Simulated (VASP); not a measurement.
Here is a VASP 6.6.1 calculation.

Contents of INCAR:

```
ALGO     = Normal         # electronic algorithm
EDIFF    = 1E-6           # SCF threshold, eV
ENCUT    = 520            # plane-wave cutoff, eV
GGA      = PE             # functional
ISIF     = 2              # what is computed and relaxed
ISMEAR   = 0              # smearing method
LASPH    = True           # aspherical terms in the spheres
LCHARG   = True           # write CHGCAR
LELF     = True           # ELF
LREAL    = False          # projectors in reciprocal space
LVHAR    = True         
LWAVE    = False          # write WAVECAR
NBANDS   = 36             # bands
NELM     = 60             # most SCF steps
PREC     = Accurate       # precision mode
SIGMA    = 0.1            # smearing width, eV
```

The input KPOINTS:

```
k-points
0
Gamma
  6 6 4
```

The input POSCAR:

```
TaP3
1.0
    5.6852440124      0.0000000000      0.0000000000
   -2.8426220063      4.9235657415      0.0000000000
    0.0000000000      0.0000000000      5.1360341087
Ta P
2 6
Direct
    0.0000000000      0.0000000000      0.0000000000
    0.0000000000      0.0000000000      0.5000000000
    0.3115000000      0.3115000000      0.2500000000
    0.0000000000      0.3115000000      0.7500000000
    0.6885000000      0.0000000000      0.2500000000
    0.6885000000      0.6885000000      0.7500000000
    0.0000000000      0.6885000000      0.2500000000
    0.3115000000      0.0000000000      0.7500000000
```

Potentials or basis: VASP PAW PBE potentials, release 64 (Ta_pv, P).

Launch:

```sh
$ cat potpaw_PBE.64/Ta_pv/POTCAR potpaw_PBE.64/P/POTCAR > POTCAR
$ mpirun -np 1 vasp_std > vasp.out
```

Question: Estimate the band gap on the k mesh.

Answer: Zero (bands 26 and 27 overlap by 1.53 eV).

Question: What does it give for the pressure?

Answer: 53.4 GPa.

Question: Predict the largest force.

Answer: 8.115 eV/Å.

Forces in eV/Å, atoms in the order of the input:
```
Ta   0.000  0.000  0.000
Ta   0.000  0.000  0.000
P    4.058  7.028  0.000
P   -4.058  7.028  0.000
P   -8.115  0.000  0.000
P   -4.058 -7.028  0.000
P    4.058 -7.028  0.000
P    8.115  0.000  0.000
```

Caveat: the stress differs along the axes, from 47 to 67 GPa; spin-orbit coupling is left out, which moves the levels of the heavy elements; forces of over 1 eV/Å act on the atoms, so gaps and moduli don't describe the material at rest.

Timing: the PBE single point behind this (8 atoms in its input) needed 2 min (wall time) on one MPI rank of Intel Xeon 8259CL. The host was shared, so the time is rough.
